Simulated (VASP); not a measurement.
**FeSi: single point with r2SCAN**

Crystal: FeSi.

```
Fe Si
1.0
     4.40221    0.00000    0.00000
     0.00000    4.40221    0.00000
     0.00000    0.00000    4.40221
Fe Si
4 4
Direct
  0.36354 0.13646 0.86354
  0.13646 0.86354 0.36354
  0.86354 0.36354 0.13646
  0.63646 0.63646 0.63646
  0.65422 0.84578 0.15422
  0.84578 0.15422 0.65422
  0.15422 0.65422 0.84578
  0.34578 0.34578 0.34578
```

```json
{
  "Program": "VASP 6.6.1",
  "Task": "single point",
  "Functional": "r2SCAN",
  "Potentials or basis": "VASP PAW PBE potentials, release 64 (Fe, Si)",
  "Cutoff": "660 eV",
  "k mesh": "4 × 4 × 4",
  "Occupations": "gaussian, width 0.1 eV",
  "Spin": "collinear spin, ferromagnetic start",
  "Starting moments": "[4.0, 4.0, 4.0, 4.0, 0.0, 0.0, 0.0, 0.0] μB"
}
```

```
Pressure                                              : 0.3 GPa
Largest force                                         : 0.658 eV/Å
Band gap on the k mesh                                : 0.31 eV (least direct gap 0.39 eV)
Net moment                                            : 0.00 μB per cell
Valence electrons inside the program's atomic spheres : Fe 7.76; Si 1.65
```

Forces in eV/Å, atoms in the order of the input:
```
Fe  -0.100  0.100 -0.100
Fe   0.100 -0.100 -0.100
Fe  -0.100 -0.100  0.100
Fe   0.100  0.100  0.100
Si   0.380 -0.380  0.380
Si  -0.380  0.380  0.380
Si   0.380  0.380 -0.380
Si  -0.380 -0.380 -0.380
```

Levels at points of the mesh, in eV from the valence-band top:
Spin up:
| k point | band 22 | band 23 | band 24 | band 25 | band 26 | band 27 |
| --- | --- | --- | --- | --- | --- | --- |
| (0.00, 0.00, 0.00) | -0.37 | -0.10 | -0.10 | 0.81 | 0.81 | 0.81 |
| (0.50, 0.00, 0.00) | -0.48 | -0.05 | -0.05 | 0.34 | 0.34 | 1.92 |
| (0.50, 0.50, 0.00) | -1.11 | -0.44 | -0.44 | 0.79 | 0.79 | 1.53 |
| (0.50, 0.50, 0.50) | -0.77 | -0.77 | -0.77 | 0.71 | 0.71 | 0.71 |
Spin down:
```tsv
k point	band 22	band 23	band 24	band 25	band 26	band 27
(0.00, 0.00, 0.00)	-0.37	-0.10	-0.10	0.81	0.81	0.81
(0.50, 0.00, 0.00)	-0.48	-0.05	-0.05	0.34	0.34	1.92
(0.50, 0.50, 0.00)	-1.11	-0.44	-0.44	0.79	0.79	1.53
(0.50, 0.50, 0.50)	-0.77	-0.77	-0.77	0.71	0.71	0.71
```

Wall time 12 min on 1 thread of Oxide Virtual Turin-like Processor, on a shared host, peak memory 0.31 GiB.

Caveat: the moments typed at the start vanished in this run; the PAW data sets were made with another functional, which shifts forces and pressure a little. A k mesh can miss the band edges.
